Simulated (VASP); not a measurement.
# Nb8Si7Pt8 (a cell with a defect) in VASP: further runs, part 2 of 2

VASP 6.6.1. Earlier steps stand in the parts before.

### Step 3. Single point, PBE

INCAR

```
PREC = Accurate
ENCUT = 400
EDIFF = 1E-6
ISMEAR = 0
SIGMA = 0.1
LREAL = False
LASPH = True
NELM = 120
ALGO = Normal
ISIF = 2
LWAVE = False
LCHARG = False
GGA = PE
NBANDS = 123
GGA_COMPAT = False
```

KPOINTS

```
Automatic mesh
0
Gamma
  2 2 2
```

POSCAR

```
Nb8Si7Pt8
1.0
    6.3786380000      0.0000000000      0.0000000000
    0.0000000000      7.5954640000      0.0000000000
    0.0000000000      0.0000000000      7.3188670000
Nb Pt Si
8 8 7
Direct
    0.0377226298      0.1343916580      0.1557116696
    0.5198573739      0.4083940099      0.7033417877
    0.5073772802      0.1320102366      0.3239453593
    0.9830662910      0.3578048688      0.8335624899
    0.0318208997      0.6040507861      0.1816876847
    0.4644226557      0.8686483143      0.6724346815
    0.5254405408      0.6087928269      0.3372338915
    0.9765123840      0.8914552159      0.8401993095
    0.1170840860      0.0742834144      0.5603994443
    0.3441178195      0.3770894049      0.0671853991
    0.6261466790      0.1311272096      0.9275363250
    0.8586539948      0.3671641390      0.4369771988
    0.1603008354      0.6125233429      0.5688916058
    0.3398390064      0.8917222174      0.0533717856
    0.6732426264      0.6374503256      0.9517944512
    0.8204971030      0.8693048904      0.4176038450
    0.7375960197      0.1215381970      0.6192075905
    0.7274313106      0.3705295687      0.1237908818
    0.2536867588      0.3296767650      0.4911238311
    0.7937486028      0.6385563805      0.6302038280
    0.7286289017      0.8936937888      0.1179371069
    0.2631731100      0.6313889448      0.8841358915
    0.2338485112      0.8548188761      0.3606231675
```

Potentials or basis: VASP PAW PBE potentials, release 64 (Nb_sv, Pt, Si).

The run is started by

```bash
cat potpaw_PBE.64/Nb_sv/POTCAR potpaw_PBE.64/Pt/POTCAR potpaw_PBE.64/Si/POTCAR > POTCAR
mpirun -np 1 vasp_std > vasp.out
```

OUTCAR:

```text
PREC = Accurate
   ENCUT = 400
   EDIFF = 1E-6
   ISMEAR = 0
   LREAL = False
   LASPH = True
   NELM = 120
   ISIF = 2
   GGA = PE

 ion  position               nearest neighbor table
   1  0.038  0.134  0.156-  18 2.68  21 2.70  10 2.76  14 2.77  23 2.89   4 2.93  12 2.94   8 2.98
                             9 3.04  16 3.11  11 3.11
   2  0.520  0.408  0.703-  19 2.38  20 2.53  17 2.66  15 2.70  22 2.70  11 2.75  10 2.90  12 2.93
                            13 2.94
   3  0.507  0.132  0.324-  19 2.52  17 2.61  18 2.72  21 2.75  23 2.75  10 2.84  14 2.90  16 2.91
                            12 2.98  11 3.00   9 3.06
   4  0.983  0.358  0.834-  18 2.68  22 2.77  17 2.85  20 2.87  10 2.87   1 2.93  11 2.94  13 2.96
                            12 3.01  15 3.03  19 3.05   9 3.06
   5  0.032  0.604  0.182-  22 2.64  23 2.65  18 2.66  10 2.76  12 2.82  15 2.85  13 2.95  21 2.97
                            16 2.98  14 3.08
   6  0.464  0.869  0.672-  17 2.62  22 2.70  23 2.72  20 2.75   9 2.83  13 2.85  14 2.90  11 2.92
                            16 2.94  15 3.01
   7  0.525  0.609  0.337-  23 2.64  18 2.72  20 2.75  16 2.79  13 2.88  10 2.89  12 2.90  19 2.96
[... 254 lines left out ...]
      1     -43.5766      2.00000
      2     -43.5393      2.00000
      3     -43.5151      2.00000
      4     -43.4587      2.00000
      5     -43.4129      2.00000
      6     -43.3537      2.00000
[... 957 lines left out ...]
    117      13.0474      0.00000
    118      13.2215      0.00000
 [bands above 118 left out]

------------------------ aborting loop because EDIFF is reached ----------------------------------------

  FORCE on cell =-STRESS in cart. coord.  units (eV):
  Direction    XX          YY          ZZ          XY          YZ          ZX
  --------------------------------------------------------------------------------------
  -------------------------------------------------------------------------------------
  Total       18.3733202     22.3500272     19.2069941      5.0096972      1.2928321      1.5957273
  in kB       83.0179690    100.9863133     86.7848393     22.6358048      5.8415299      7.2101308
  external PRESSURE =      90.2630405 kB  Pullay stress =       0.0000000 kB

 VOLUME and BASIS-vectors are now :
 -----------------------------------------------------------------------------
  energy-cutoff  :      400.00
  volume of cell :      354.59
      direct lattice vectors                 reciprocal lattice vectors
     6.378638000  0.000000000  0.000000000     0.156773280  0.000000000  0.000000000
     0.000000000  7.595464000  0.000000000     0.000000000  0.131657526  0.000000000
     0.000000000  0.000000000  7.318867000     0.000000000  0.000000000  0.136633170

 POSITION                                       TOTAL-FORCE (eV/Angst)
 -----------------------------------------------------------------------------------
      0.24062      1.02077      1.13963         0.110507      0.062989      0.158938
      3.31598      3.10194      5.14766        -0.638327     -0.835490      0.180548
      3.23638      1.00268      2.37091         0.288019     -0.180737     -0.008529
      6.27062      2.71769      6.10073         0.106457     -0.036970      0.115743
      0.20297      4.58805      1.32975         0.003462      0.141397     -0.034976
      2.96238      6.59779      4.92146         0.069749      0.068576      0.072221
[... 15 lines left out ...]
      1.67869      4.79569      6.47087         0.059804     -0.036146      0.076795
      1.49163      6.49275      2.63935         0.096775      0.179141     -0.028126
 -----------------------------------------------------------------------------------
    total drift:                                0.000229      0.000265      0.000448

  FREE ENERGIE OF THE ION-ELECTRON SYSTEM (eV)
  ---------------------------------------------------
  free  energy   TOTEN  =      -182.6294221062 eV

  energy  without entropy=     -182.5687033312  energy(sigma->0) =     -182.59906272
```

OSZICAR:

```text
N       E                     dE             d eps       ncg     rms          rms(c)
DAV:   1     0.179908950531E+04    0.17991E+04   -0.95488E+04  1968   0.141E+03
DAV:   2    -0.245019068552E+02   -0.18236E+04   -0.17722E+04  2289   0.498E+02
DAV:   3    -0.183464247097E+03   -0.15896E+03   -0.15541E+03  3064   0.110E+02
DAV:   4    -0.196358760196E+03   -0.12895E+02   -0.12738E+02  3400   0.287E+01
DAV:   5    -0.197166667714E+03   -0.80791E+00   -0.80181E+00  3184   0.725E+00    0.444E+01
DAV:   6    -0.183651053237E+03    0.13516E+02   -0.62603E+01  2472   0.248E+01    0.177E+01
DAV:   7    -0.183857393143E+03   -0.20634E+00   -0.19186E+01  3016   0.151E+01    0.949E+00
DAV:   8    -0.182811666790E+03    0.10457E+01   -0.77191E+00  2896   0.869E+00    0.563E+00
DAV:   9    -0.182684933060E+03    0.12673E+00   -0.16770E+00  2880   0.398E+00    0.386E+00
DAV:  10    -0.182642659101E+03    0.42274E-01   -0.43900E-01  2624   0.238E+00    0.115E+00
DAV:  11    -0.182637964135E+03    0.46950E-02   -0.21995E-01  3256   0.200E+00    0.878E-01
DAV:  12    -0.182629530184E+03    0.84340E-02   -0.44659E-02  2776   0.912E-01    0.513E-01
DAV:  13    -0.182629732250E+03   -0.20207E-03   -0.12717E-02  3168   0.412E-01    0.212E-01
DAV:  14    -0.182629561041E+03    0.17121E-03   -0.37724E-03  2880   0.263E-01    0.797E-02
DAV:  15    -0.182629451305E+03    0.10974E-03   -0.82392E-04  2768   0.128E-01    0.421E-02
DAV:  16    -0.182629428405E+03    0.22900E-04   -0.21391E-04  3152   0.603E-02    0.236E-02
DAV:  17    -0.182629421976E+03    0.64296E-05   -0.41242E-05  2904   0.278E-02    0.120E-02
DAV:  18    -0.182629422106E+03   -0.13054E-06   -0.85095E-06  2424   0.139E-02
   1 F= -.18262942E+03 E0= -.18259906E+03  d E =-.607188E-01
```

stdout:

```text
POSCAR found type information on POSCAR NbPtSi
 POSCAR found :  3 types and      23 ions
 scaLAPACK will be used
 -----------------------------------------------------------------------------
|                                                                             |
|                                                                             |
|     You have a (more or less) 'large supercell' and for larger cells it     |
|     might be more efficient to use real-space projection operators.         |
|     Therefore, try LREAL= Auto in the INCAR file.                           |
|     Mind: For very accurate calculation, you might also keep the            |
|     reciprocal projection scheme (i.e. LREAL=.FALSE.).                      |
|                                                                             |
 -----------------------------------------------------------------------------

 LDA part: xc-table for (Slater+PW92), standard interpolation
 POSCAR, INCAR and KPOINTS ok, starting setup
 FFT: planning ... GRIDC
 FFT: planning ... GRID_SOFT
 FFT: planning ... GRID
 WAVECAR not read
 entering main loop
```

Run time: 11 min. Hardware: 1 thread of Oxide Virtual Turin-like, shared host; peak memory 0.37 GiB.

Results:

```
Free energy            : -182.6294 eV
Pressure               : 9.0 GPa
Largest force          : 3.212 eV/Å
Band gap on the k mesh : zero (bands 106 and 107 overlap by 0.28 eV)
```

Forces on the atoms (eV/Å):
```
Nb   0.111  0.063  0.159
Nb  -0.638 -0.835  0.181
Nb   0.288 -0.181 -0.009
Nb   0.106 -0.037  0.116
Nb   0.003  0.141 -0.035
Nb   0.070  0.069  0.072
Nb  -0.007 -0.059  0.146
Nb  -0.041 -0.138  0.141
Pt   0.515 -0.001  0.568
Pt   0.058 -0.143  0.003
Pt   0.240 -0.113  0.244
Pt   0.025  0.020  0.150
Pt  -0.287  0.611  0.136
Pt   0.062  0.000  0.021
Pt  -0.189 -0.190 -0.093
Pt   0.351 -0.075  0.280
Si   0.228 -0.064  0.126
Si   0.077  0.003  0.096
Si  -0.756  1.377 -2.802
Si  -0.519 -0.297  0.248
Si   0.148 -0.293  0.203
Si   0.060 -0.036  0.077
Si   0.097  0.179 -0.028
```

Stress tensor (GPa, compression positive):
```
 8.30  2.26  0.72
 2.26 10.10  0.58
 0.72  0.58  8.68
```

Caveat: the k points lie up to 0.49 Å⁻¹ apart; spin-orbit coupling is left out, which moves the levels of the heavy elements.
